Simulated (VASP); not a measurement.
# BiSbS4 (P-6m2) in VASP: relaxation of cell and atoms with PBE

Aim: the relaxation of cell and atoms of BiSbS4 with PBE.

Program: VASP 6.6.1. These are calculated values, not measurements. Logs are shortened: lines on timing, memory, paths and dates and some standing lists are left out, and cuts for length are marked.

### Step 1. The cell of the first run

Symmetry: P-6m2, No. 187, hexagonal system. The conventional cell has a = 6.123 Å, b = 6.123 Å, c = 4.830 Å, α = 90.00°, β = 90.00°, γ = 120.00°. Within 3.9 Å of Sb (site symmetry -6m2) lie 9 S at 3.00 to 3.53 Å and 3 Bi at 3.53 Å. Within 4.6 Å of Bi (site symmetry -6m2) lie 15 S at 3.53 to 3.90 Å and 3 Sb at 3.53 Å. S (site symmetry -6m2) has 6 S at 2.99 Å and 3 Bi at 3.53 Å and 3 Sb at 3.53 Å within 3.9 Å. S (site symmetry mm2) has 6 S at 2.99 to 3.07 Å and 2 Sb at 3.00 Å and 4 Bi at 3.90 Å within 3.9 Å.

The cell was generated, and may not be a known phase.

### Step 2. Relaxation of cell and atoms, PBE

The input, INCAR:

```
PREC     = Accurate       # precision mode
ENCUT    = 500            # plane-wave cutoff, eV
EDIFF    = 1E-7           # SCF threshold, eV
ISMEAR   = 0              # smearing method
SIGMA    = 0.15           # smearing width, eV
LREAL    = F              # projectors in reciprocal space
LASPH    = T              # aspherical terms in the spheres
NELM     = 120            # most SCF steps
ALGO     = Normal         # electronic algorithm
ISIF     = 3              # what is computed and relaxed
LWAVE    = F              # write WAVECAR
LCHARG   = F              # write CHGCAR
GGA      = PE             # functional
IBRION   = 2              # ionic algorithm
NSW      = 36             # ionic steps
EDIFFG   = -0.08          # ionic threshold
GGA_COMPAT= F            
NELMIN   = 4
```

The input, KPOINTS:

```
Automatic mesh
0
Gamma
  2 2 3
```

The input, POSCAR:

```
BiSbS4
1.0
    6.1226047800      0.0000000000      0.0000000000
   -3.0613023900      5.3023312800      0.0000000000
    0.0000000000      0.0000000000      4.8296442100
Sb Bi S
1 1 4
Direct
    0.3333333300      0.6666666700      0.0000000000
    0.0000000000      0.0000000000      0.0000000000
    0.6666666700      0.3333333300      0.0000000000
    0.9985629900      0.4992815000      0.5000000000
    0.5007185000      0.4992815000      0.5000000000
    0.5007185000      0.0014370100      0.5000000000
```

Potentials or basis: VASP PAW PBE potentials, release 64 (Sb, Bi_d, S).

Command:

```console
$ cat potpaw_PBE.64/Sb/POTCAR potpaw_PBE.64/Bi_d/POTCAR potpaw_PBE.64/S/POTCAR > POTCAR
$ mpirun -np 1 vasp_std > vasp.out
```

OUTCAR:

```text
PREC = Accurate
   ENCUT = 500
   EDIFF = 1E-7
   ISMEAR = 0
   LREAL = F
   LASPH = T
   NELM = 120
   ISIF = 3
   GGA = PE
   IBRION = 2
   NSW = 36
   EDIFFG = -0.08
   NELMIN = 4

 ion  position               nearest neighbor table
   1  0.333  0.667  0.000-   5 3.00   5 3.00   4 3.00   4 3.00   6 3.00   6 3.00   2 3.53   2 3.53
                             2 3.53
   2  0.000  0.000  0.000-   1 3.53   1 3.53   1 3.53
   3  0.667  0.333  0.000-
   4  0.999  0.499  0.500-   1 3.00   1 3.00
   5  0.501  0.499  0.500-   1 3.00   1 3.00
   6  0.501  0.001  0.500-   1 3.00   1 3.00

  LATTYP: Found a hexagonal cell.
 ALAT       =     6.1226047800
 C/A-ratio  =     0.7888218142

  Lattice vectors:

 A1 = (   6.1226047800,   0.0000000000,   0.0000000000)
 A2 = (  -3.0613023900,   5.3023312800,   0.0000000000)
 A3 = (   0.0000000000,   0.0000000000,   4.8296442100)

Analysis of symmetry for initial positions (statically):
=====================================================================
 Subroutine PRICEL returns:
 Original cell was already a primitive cell.

 Routine SETGRP: Setting up the symmetry group for a
 hexagonal supercell.

 Subroutine GETGRP returns: Found 12 space group operations
 (whereof 12 operations were pure point group operations)
 out of a pool of 24 trial point group operations.

The static configuration has the point symmetry D_3h.

Analysis of symmetry for dynamics (positions and initial velocities):
=====================================================================
 Subroutine PRICEL returns:
 Original cell was already a primitive cell.

 Routine SETGRP: Setting up the symmetry group for a
 hexagonal supercell.

 Subroutine GETGRP returns: Found 12 space group operations
 (whereof 12 operations were pure point group operations)
 out of a pool of 24 trial point group operations.

The dynamic configuration has the point symmetry D_3h.

 Subroutine INISYM returns: Found 12 space group operations
 (whereof 12 operations are pure point group operations),
 and found     1 'primitive' translations

----------------------------------------------------------------------------------------

                                     Primitive cell

  volume of cell :     156.7900

  direct lattice vectors                    reciprocal lattice vectors
     6.122604780  0.000000000  0.000000000     0.163329177  0.094298144  0.000000000
    -3.061302390  5.302331280  0.000000000     0.000000000  0.188596289  0.000000000
     0.000000000  0.000000000  4.829644210     0.000000000  0.000000000  0.207054590

[... 54 lines left out ...]
   total plane-waves  NPLWV =  82944
   dimension x,y,z NGX =    48 NGY =   48 NGZ =   36
   dimension x,y,z NGXF=    96 NGYF=   96 NGZF=   72
   ions per type =               1   1   4
   NGX,Y,Z   is equivalent  to a cutoff of  13.03, 13.03, 12.39 a.u.
   NGXF,Y,Z  is equivalent  to a cutoff of  26.07, 26.07, 24.78 a.u.
 SYSTEM =  unknown system
   PREC   = accura    normal or accurate (medium, high low for compatibility)
   ISTART =      0    job   : 0-new  1-cont  2-samecut
   ICHARG =      2    charge: 1-file 2-atom 10-const
   ISPIN  =      1    spin polarized calculation?
   LNONCOLLINEAR =      F non collinear calculations
   LSORBIT =      F    spin-orbit coupling
   LASPH  =      T    aspherical Exc in radial PAW
   ENCUT  =  500.0 eV  36.75 Ry    6.06 a.u.  11.16 11.16  8.81*2*pi/ulx,y,z
   NELM   =    120;   NELMIN=  4; NELMDL= -5     # of ELM steps
   EDIFF  = 0.1E-06   stopping-criterion for ELM
   LREAL  =      F    real-space projection
   EDIFFG = -.8E-01   stopping-criterion for IOM
   NSW    =     36    number of steps for IOM
   IBRION =      2    ionic relax: 0-MD 1-quasi-New 2-CG
   NFREE  =      1    steps in history (QN), initial steepest desc. (CG)
   ISIF   =      3    stress and relaxation
   ISYM   =      2    0-nonsym 1-usesym 2-fastsym
   POTIM  = 0.5000    time-step for ionic-motion
   TEBEG  =    0.0;   TEEND  =   0.0 temperature during run
   PSTRESS=    0.0 pullay stress
   NELECT =      44.0000    total number of electrons
   NUPDOWN=      -1.0000    fix difference up-down
   EMIN   =  10.00;   EMAX   =-10.00  energy-range for DOS
   EFERMI =   0.00;   METHOD = LEGACY
   ISMEAR =     0;   SIGMA  =   0.15  broadening in eV -4-tet -1-fermi 0-gaus
   EFERMI_NEDOS =   21; number of points for ismear=-14 and -15
   IALGO  =     38    algorithm
   IMIX   =      4    mixing-type and parameters
     AMIX     =   0.40;   BMIX     =  1.00
     AMIX_MAG =   1.60;   BMIX_MAG =  1.00
  volume/ion in A,a.u.               =      26.13       176.35
  Fermi-wavevector in a.u.,A,eV,Ry     =   1.071815  2.025436 15.630188  1.148786
  Thomas-Fermi vector in A             =   2.207566
   LORBIT       =      0    0 simple, 1 ext, 2 COOP (PROOUT), +10 PAW based schemes
   GGA     = PE    functional components
   LHFCALC =     F    Hartree Fock is set to
   AEXX    =    0.0000 exact exchange contribution
   IVDW    =     0    specifies the selected vdW correction
   LEPSILON=     F    determine dielectric tensor
   LRPA    =     F    only Hartree local field effects (RPA)
 conjugate gradient relaxation of ions
 non-spin polarized calculation
 Gauss-broadening in eV      SIGMA  =   0.15
  energy-cutoff  :      500.00
  volume of cell :      156.79
 maximum number of plane-waves:      4008
 NGX is ok and might be reduce to    48

--------------------------------------- Ionic step        1  -------------------------------------------

 number of electron      44.0000003 magnetization

 Free energy of the ion-electron system (eV)
  ---------------------------------------------------
  ext. energy  EPLUGINS =         0.00000000
  ---------------------------------------------------
  free energy    TOTEN  =       -19.69013030 eV

  energy without entropy =      -19.61350200  energy(sigma->0) =      -19.65181615

 E-fermi :   4.7203     XC(G=0):  -9.4690

 val. band max:        4.5166714896   @ k =   0.5000   0.0000   0.0000
 cond. band min:       4.7208549079   @ k =   0.5000   0.0000   0.0000
 fundamental gap:      0.2041834183
 Fermi energy:         4.7202927912

 k-point     1 :       0.0000    0.0000    0.0000
  band No.  band energies     occupation
      1     -18.5895      2.00000
      2     -18.5526      2.00000
      3     -18.5526      2.00000
      4     -18.4524      2.00000
      5     -18.4524      2.00000
      6      -9.3139      2.00000
[... 304 lines left out ...]
--------------------------------------- Ionic step        6  -------------------------------------------

 number of electron      43.9999997 magnetization

 Free energy of the ion-electron system (eV)
  ---------------------------------------------------
  ext. energy  EPLUGINS =         0.00000000
  ---------------------------------------------------
  free energy    TOTEN  =       -21.43537370 eV

  energy without entropy =      -21.39085419  energy(sigma->0) =      -21.41311394

 E-fermi :   7.3135     XC(G=0): -10.4732

 val. band max:        7.1321009518   @ k =   0.0000   0.0000   0.3333
 cond. band min:       7.3168777575   @ k =   0.5000   0.0000   0.0000
 fundamental gap:      0.1847768057
 Fermi energy:         7.3135437533

 k-point     1 :       0.0000    0.0000    0.0000
  band No.  band energies     occupation
      1     -16.0814      2.00000
      2     -16.0814      2.00000
      3     -16.0334      2.00000
      4     -16.0295      2.00000
      5     -16.0295      2.00000
      6      -8.2285      2.00000
[... 138 lines left out ...]
  FREE ENERGIE OF THE ION-ELECTRON SYSTEM (eV)
  ---------------------------------------------------
  free  energy   TOTEN  =       -21.4353736998 eV

  energy  without entropy=      -21.3908541851  energy(sigma->0) =      -21.41311394

 reached required accuracy - stopping structural energy minimisation
```

OSZICAR:

```text
N       E                     dE             d eps       ncg     rms          rms(c)
DAV:   1     0.343372557878E+03    0.34337E+03   -0.18920E+04   208   0.149E+03
DAV:   2     0.144610838068E+02   -0.32891E+03   -0.32512E+03   264   0.333E+02
DAV:   3    -0.187274929605E+02   -0.33189E+02   -0.32125E+02   256   0.113E+02
[... 71 lines left out ...]
DAV:   5    -0.214353833870E+02    0.22965E-04   -0.11447E-04   290   0.722E-02    0.314E-02
DAV:   6    -0.214353753898E+02    0.79972E-05   -0.22740E-05   276   0.343E-02    0.976E-03
DAV:   7    -0.214353738742E+02    0.15155E-05   -0.21209E-06   282   0.866E-03    0.275E-03
DAV:   8    -0.214353736724E+02    0.20188E-06   -0.30528E-07   176   0.286E-03    0.835E-04
DAV:   9    -0.214353736998E+02   -0.27471E-07   -0.42932E-08   116   0.168E-03
   6 F= -.21435374E+02 E0= -.21413114E+02  d E =-.707148E-01
```

It took 2.4 min on 1 thread of Intel Xeon 8481C, shared host; peak memory 0.29 GiB.

What came out:

```yaml
Free_energy: -21.4354 eV
Relaxed_volume: 20.95 Å³/atom
Relaxed_cell: a = 5.404 Å, b = 5.404 Å, c = 4.969 Å, α = 90.00°, β = 90.00°, γ = 120.00°
Space_group_after_relaxing_to_0.1_Å: P-6m2 (No. 187)
Energy_gained_by_relaxing: 290.9 meV/atom
Ionic_steps: 6
Pressure_after_relaxing: 0.2 GPa
Largest_force_after_relaxing: 0.068 eV/Å
Band_gap_on_the_k_mesh: zero (bands 22 and 23 overlap by 0.12 eV)
```

Forces in eV/Å, atoms in the order of the input:
```
Sb   0.000  0.000  0.000
Bi   0.000  0.000  0.000
S    0.000  0.000  0.000
S    0.059  0.034  0.000
S   -0.059  0.034  0.000
S    0.000 -0.068  0.000
```

Step by step:
```csv
step,energy change (eV),largest force (eV/Å),pressure (GPa),volume (Å³)
1,0.0000,0.0439,-8.27,156.79
2,-1.6241,0.0223,-1.21,127.75
3,-1.6729,0.0210,0.95,123.80
4,-1.6745,0.0203,1.48,122.94
5,-1.7427,0.0580,0.46,125.18
6,-1.7452,0.0679,0.23,125.69
```

Final structure:
```
Sb Bi S
1.0
     5.40426    0.00000    0.00000
    -2.70213    4.68023    0.00000
     0.00000    0.00000    4.96928
Sb Bi S
1 1 4
Direct
  0.33333 0.66667 0.00000
  0.00000 0.00000 0.00000
  0.66667 0.33333 0.00000
  0.99880 0.49940 0.50000
  0.50060 0.49940 0.50000
  0.50060 0.00120 0.50000
```

Levels at points of the mesh, in eV from the Fermi level:
| k point | band 19 | band 20 | band 21 | band 22 | band 23 | band 24 | band 25 | band 26 |
| --- | --- | --- | --- | --- | --- | --- | --- | --- |
| (0.00, 0.00, 0.00) | -2.06 | -1.76 | -1.76 | -1.71 | 0.82 | 1.51 | 2.21 | 2.21 |
| (0.50, 0.00, 0.00) | -2.17 | -1.94 | -1.13 | -0.47 | 0.00 | 0.82 | 1.18 | 2.28 |

Caveat: the k points lie up to 0.67 Å⁻¹ apart in the final cell; the volume moved by over 15 % at a fixed basis, so the end points are rough; spin-orbit coupling is left out, which moves the levels of the heavy elements; the relaxation stopped at a loose force limit of 0.08 eV/Å, so its end isn't a converged minimum.

The gap in the log of VASP goes by the Fermi energy; the results here count the filled bands.